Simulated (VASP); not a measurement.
A run of VASP 6.6.1 is set up as follows.

File INCAR:

```
SYSTEM = Mg2CdS3
  PREC = Accurate
  ENCUT = 600
  EDIFF = 1E-7
  ISMEAR = 0
  SIGMA = 0.02
  LREAL = .FALSE.
  LASPH = .TRUE.
  NELM = 80
  ALGO = Normal
  ISIF = 3
  LWAVE = .FALSE.
  LCHARG = .FALSE.
  GGA = PE
  IBRION = 2
  NSW = 100
  EDIFFG = -0.01
```

The input KPOINTS:

```
Automatic mesh
0
G
  12 12 4
  0 0 0
```

Contents of POSCAR:

```
Mg2CdS3
1.0
    3.7690887118      0.0000000000      0.0000000000
   -1.8845443559      3.2641265736      0.0000000000
    0.0000000000      0.0000000000      9.2267705405
Mg Cd S
2 1 3
Direct
    0.6666666667      0.3333333333      0.8381162657
    0.3333333333      0.6666666667      0.1618837343
    0.0000000000      0.0000000000      0.5000000000
    0.3333333333      0.6666666667      0.6783877692
    0.6666666667      0.3333333333      0.3216122308
    0.0000000000      0.0000000000      0.0000000000
```

Potentials or basis: VASP PAW PBE potentials, release 64 (Mg, Cd, S).

Run with:

```sh
$ cat potpaw_PBE.64/Mg/POTCAR potpaw_PBE.64/Cd/POTCAR potpaw_PBE.64/S/POTCAR > POTCAR
$ mpirun -np 1 vasp_std > vasp.out
```

Question: Estimate the band gap on the k mesh.

Answer: 1.68 eV (least direct gap 2.30 eV).

Question: What does it give for the relaxed volume?

Answer: 18.86 Å³/atom.

The path:
```tsv
step	energy change (eV)	largest force (eV/Å)	pressure (GPa)	volume (Å³)
1	0.0000	0.0157	-0.19	113.51
2	-0.0003	0.0125	0.05	113.14
3	-0.0003	0.0126	0.03	113.16
4	-0.0003	0.0073	0.02	113.19
```

A k mesh can miss the band edges.

Timing: the PBE cell relaxation behind this (6 atoms in its input) took 9.2 min on one MPI rank of virtual AMD Turin. The host was shared with other jobs, which can slow a run.
